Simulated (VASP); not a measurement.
A run of VASP 6.6.1 is set up as follows.

File INCAR:

```
PREC     = Accurate       # precision mode
ENCUT    = 520            # plane-wave cutoff, eV
EDIFF    = 1E-7           # SCF threshold, eV
ISMEAR   = 0              # smearing method
SIGMA    = 0.15           # smearing width, eV
LREAL    = Auto         
LASPH    = True           # aspherical terms in the spheres
NELM     = 100            # most SCF steps
ALGO     = Normal         # electronic algorithm
ISIF     = 2              # what is computed and relaxed
LWAVE    = False          # write WAVECAR
LCHARG   = False          # write CHGCAR
GGA      = PE             # functional
NBANDS   = 74             # bands
```

KPOINTS

```
Automatic mesh
0
Gamma
  2 2 2
```

POSCAR

```
Na16F
1.0
    8.4600000000      0.0000000000      0.0000000000
    0.0000000000      8.4600000000      0.0000000000
    0.0000000000      0.0000000000      8.4600000000
Na F
16 1
Direct
    0.0000653664      0.0012843972      0.0154833333
    0.5001143026     -0.0180476359      0.0050528369
    0.0002108747      0.5081179669     -0.0092010638
    0.0002829787      0.0260647754      0.4818591017
    0.2544596927      0.2537029551      0.2445046099
    0.5002023641      0.5153453901     -0.0070165485
    0.5001908983      0.0013377069      0.5038022459
    0.7460087470      0.2536586288      0.2443059102
    0.0003180851      0.4609497636      0.4847040189
    0.2530491726      0.7417581560      0.2591708038
    0.2587836879      0.2428091017      0.7696049645
    0.5001734043      0.4965384161      0.5163414894
    0.7473055556      0.7417460993      0.2591065012
    0.7416165485      0.2427817967      0.7696284870
    0.2409243499      0.7565931442      0.7387374704
    0.7593959811      0.7565873522      0.7387315603
    0.0001684397      0.2420787234      0.3255637116
```

Potentials or basis: VASP PAW PBE potentials, release 64 (Na_pv, F).

The run is started by

```sh
$ cat potpaw_PBE.64/Na_pv/POTCAR potpaw_PBE.64/F/POTCAR > POTCAR
$ mpirun -np 1 vasp_std > vasp.out
```

(1) Predict the band gap on the k mesh.

(2) Estimate the largest force.

(3) Predict the pressure.

Answers

(1) zero (an odd number of electrons rules out a gap without spin polarisation).

(2) 0.053 eV/Å.

(3) -0.1 GPa.

Caveat: the k points lie up to 0.37 Å⁻¹ apart, too coarse for converged energies and pressures of a metal.

The PBE single point behind this (17 atoms in its input) took 4.7 min of wall time on one MPI rank of Intel Xeon Platinum 8488C (Sapphire Rapids). The host was shared with other jobs, which can slow a run.
